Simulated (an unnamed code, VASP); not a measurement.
# HgTe: VASP beside the unnamed code

```
Hg Te
1.0
     0.00000    3.28608    3.28608
     3.31894    0.00000    3.28608
     3.31894    3.28608    0.00000
Hg Te
1 1
Direct
  0.00000 0.00000 0.00000
  0.25000 0.25000 0.25000
```

Change from the starting cell: strain e1 = +0.01, atoms carried along.

Alike in both runs: task single point; functional r2SCAN; k mesh 10 × 10 × 10; occupations gaussian, width 0.05 eV; no spin polarisation.

|  | VASP | unnamed code |
| --- | --- | --- |
| version | VASP 6.6.1 | unnamed code |
| potentials or method | VASP PAW PBE potentials, release 64 (Hg, Te) | scalar-relativistic, plane waves, PAW |
| plane-wave cutoff (eV) | 520 | 500 |
| valence electrons in the cell | 18 | 36 |

The unnamed code gave:

- gap on the k mesh at the Fermi level (eV): none
- pressure (GPa): -0.4
- traceless stress, the component that is largest in VASP (GPa): -0.10

**Question.** Estimate VASP's values.

**Answer.** gap on the k mesh at the Fermi level (eV): none; pressure (GPa): -0.3; traceless stress, the component that is largest in VASP (GPa): -0.10.

VASP's potentials were made for PBE, not for r2SCAN. A gap of «none» marks a metal or a gap that the smearing closes. The functional is the same, so the differences come from potentials, cutoffs and numerics. VASP's potentials hold 18 valence electrons a cell and the unnamed code's 36, so a difference there can come from the potentials and not from the codes.

Spin-orbit coupling is off throughout.

How long it took:

- unnamed code: 15 s of wall time on 2 threads of an Arm Neoverse V2, started by `dft run input.yaml --threads 2 --pin off --max-ram 2662MiB --backend cpu --events-out ev --progress --plain --runs-dir out`.

Each run was timed once on a shared host, so it is rough. A time includes anything else that the run computed. The unnamed code was a development build. These times show the scale of the cost.
